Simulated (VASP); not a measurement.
A run of VASP 6.6.1 is set up as follows.

Contents of INCAR:

```
SYSTEM = AlC
PREC = Accurate
ENCUT = 600
EDIFF = 1E-6
ISMEAR = 0
SIGMA = 0.1
LREAL = .False.
LASPH = .True.
NELM = 120
ALGO = Normal
ISIF = 2
LWAVE = .False.
LCHARG = .False.
GGA = PE
NBANDS = 10
GGA_COMPAT = .False.
```

KPOINTS

```
regular mesh
0
Gamma
  6 6 6
  0 0 0
```

The input POSCAR:

```
AlC
1.0
    2.7044804847      0.0000000000      0.0000000000
    0.0000000000      2.7044804847      0.0000000000
    0.0000000000      0.0000000000      2.6658373452
Al C
1 1
Direct
    0.5000000000      0.5000000000      0.5000000000
    0.0000000000      0.0000000000      0.0000000000
```

Potentials or basis: VASP PAW PBE potentials, release 64 (Al, C).

Command:

```console
$ cat potpaw_PBE.64/Al/POTCAR potpaw_PBE.64/C/POTCAR > POTCAR
$ mpirun -np 1 vasp_std > vasp.out
```

Predict the band gap on the k mesh.

zero (an odd number of electrons rules out a gap without spin polarisation).

Predict the pressure.

-0.1 GPa.

Stress tensor (GPa, compression positive):
```
 0.03  0.00  0.00
 0.00  0.03  0.00
 0.00  0.00 -0.23
```

Caveat: the k points lie up to 0.39 Å⁻¹ apart, too coarse for converged energies and pressures of a metal; an odd number of electrons without spin polarisation forces a metal; a magnetic or distorted state may lie lower.

Cost: the PBE single point behind this (2 atoms in its input) took 4.4 s on one MPI rank of Intel Xeon 8481C. The host was shared, so the time is rough.
